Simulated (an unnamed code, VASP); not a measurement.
TaS2: VASP beside the unnamed code

File INCAR:

```
ALGO     = Normal         # electronic algorithm
DIPOL    = 0.5 0.5 0.628
EDIFF    = 1E-6           # SCF threshold, eV
ENCUT    = 400            # plane-wave cutoff, eV
GGA      = CA             # functional
GGA_COMPAT= F            
IDIPOL   = 3            
ISIF     = 2              # what is computed and relaxed
ISMEAR   = 0              # smearing method
LASPH    = T              # aspherical terms in the spheres
LCHARG   = F              # write CHGCAR
LDIPOL   = T            
LREAL    = F              # projectors in reciprocal space
LWAVE    = F              # write WAVECAR
NBANDS   = 18             # bands
NELM     = 120            # most SCF steps
NELMDL   = -8           
PREC     = Accurate       # precision mode
SIGMA    = 0.04           # smearing width, eV
```

KPOINTS

```
k-points
0
Gamma
  12 12 1
```

Contents of POSCAR:

```
TaS2
1.0
    3.2604540181      0.0000000000      0.0000000000
   -1.6302270090      2.8236360075      0.0000000000
    0.0000000000      0.0000000000     24.4800000000
S Ta
2 1
Direct
    0.3333333333      0.6666666667      0.5648456703
    0.3333333333      0.6666666667      0.6919908545
    0.6666666667      0.3333333333      0.6284169941
```

Input for the unnamed code:

```yaml
crystal:
  lattice:
    - [3.2604540181, 0.0, 0.0]
    - [-1.630227009, 2.8236360075, 0.0]
    - [0.0, 0.0, 24.48]
  atoms:
    - { symbol: S, position: [0.3333333333, 0.6666666667, 0.5648456703] }
    - { symbol: Ta, position: [0.6666666667, 0.3333333333, 0.6284169941] }
    - { symbol: S, position: [0.3333333333, 0.6666666667, 0.6919908545] }
basis:
  ecutwfc: 420
kpoints:
  mp_grid: { grid: [12, 12, 1] }
hamiltonian:
  xc: lda
  pseudopotentials: { kind: paw, paw: { folder: soft_1 } }
scf:
  occupations: { method: gaussian, width: 0.04 }
  n_extra_bands: 7
  max_iter: 160
output:
  forces: true
  eigenvalues: true
  write_density: true
  write_potential: true
  elf: true
  volumetric_format: npy
efield:
  axis: 3
  dipole_correction: true
```

Alike in both runs: task single point; functional LDA; k mesh 12 × 12 × 1; occupations gaussian, width 0.04 eV; no spin polarisation.

|  | VASP | unnamed code |
| --- | --- | --- |
| version | VASP 6.6.1 | unnamed code |
| potentials or method | VASP PAW LDA potentials, release 64 (S, Ta_pv), cutoff 400 eV | scalar-relativistic, plane waves, PAW |
| valence electrons in the cell | 23 | 25 |

The unnamed code gave:

* gap on the k mesh at the Fermi level (eV): none
* rms of the force components (eV/Å): 0.020

What did VASP give for the same quantities?

gap on the k mesh at the Fermi level (eV): none; rms of the force components (eV/Å): 0.000.

The unnamed code warns that its potentials were made for another functional, while VASP's fit it. LDA's correlation is that of Perdew and Zunger in VASP and of Perdew and Wang (1992) in the unnamed code. A gap of «none» marks a metal or a gap that the smearing closes. VASP's potentials hold 23 valence electrons a cell and the unnamed code's 25, so a difference there can come from the potentials and not from the codes. The unnamed code's warnings: xc potential rough in thin density.

Neither program's run includes spin-orbit coupling.

Time and hardware:

- unnamed code: 3.8 s of wall time on 2 threads of an Intel Xeon Platinum 8559C (Emerald Rapids), started by `dft run input.yaml --threads 2 --pin off --max-ram 5120MiB --backend cpu --events-out ev --progress --plain --runs-dir out`.

Each time is that of a single run on a shared host, so it is rough. A run may also have computed things that aren't shown. The unnamed code was a development build.
